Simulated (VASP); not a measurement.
Write the native input for VASP 6.6.1 that does the following.

```
Task                   : single point
Functional             : r2SCAN
Potentials or basis    : VASP PAW PBE potentials, release 64 (Ca_sv)
Cutoff                 : 520 eV
k mesh                 : 14 × 14 × 14
Occupations            : gaussian, width 0.1 eV
Spin                   : no spin polarisation
Dipole correction      : no
Further INCAR settings : ALGO = Normal; EDIFF = 1e-06; NBANDS = 11
```

Ca:

```
Ca
1.0
    -2.18957    2.18957    2.18957
     2.18957   -2.18957    2.18957
     2.18957    2.18957   -2.18957
Ca
1
Direct
  0.00000 0.00000 0.00000
```

This isn't the form of Ca at room conditions, which is fcc.

The input as run:

POSCAR

```
Ca
1.0
   -2.1895745903      2.1895745903      2.1895745903
    2.1895745903     -2.1895745903      2.1895745903
    2.1895745903      2.1895745903     -2.1895745903
Ca
1
Direct
    0.0000000000      0.0000000000      0.0000000000
```

INCAR.step1

```
PREC = Accurate ; ENCUT = 520
ISMEAR = 0 ; SIGMA = 0.1
LREAL = False ; LASPH = True
NELM = 100 ; NBANDS = 11
GGA = PE ; ALGO = Normal
EDIFF = 1E-4 ; LWAVE = True
LCHARG = False
```

INCAR.step2

```
PREC = Accurate ; ENCUT = 520
EDIFF = 1E-6 ; ISMEAR = 0
SIGMA = 0.1 ; LREAL = False
LASPH = True ; NELM = 100
ALGO = Normal ; ISIF = 2
LWAVE = False ; LCHARG = False
METAGGA = R2SCAN ; LMIXTAU = True
NBANDS = 11 ; ISTART = 1
```

KPOINTS

```
regular mesh
0
Gamma
  14 14 14
```

Potentials or basis: VASP PAW PBE potentials, release 64 (Ca_sv).

Run with:

```bash
$ cat potpaw_PBE.64/Ca_sv/POTCAR > POTCAR
$ cp INCAR.step1 INCAR
$ mpirun -np 1 vasp_std > vasp.out
$ cp INCAR.step2 INCAR
$ mpirun -np 1 vasp_std > vasp.out
```

Results of the run:

- Pressure: 0.6 GPa
- Band gap on the k mesh: zero (bands 5 and 6 overlap by 0.39 eV)

Caveat: the PAW data sets were made with another functional, which shifts forces and pressure a little.

Run time: 3.9 min on 1 thread of Oxide Virtual Turin-like Processor (shared host), peak memory 0.15 GiB.
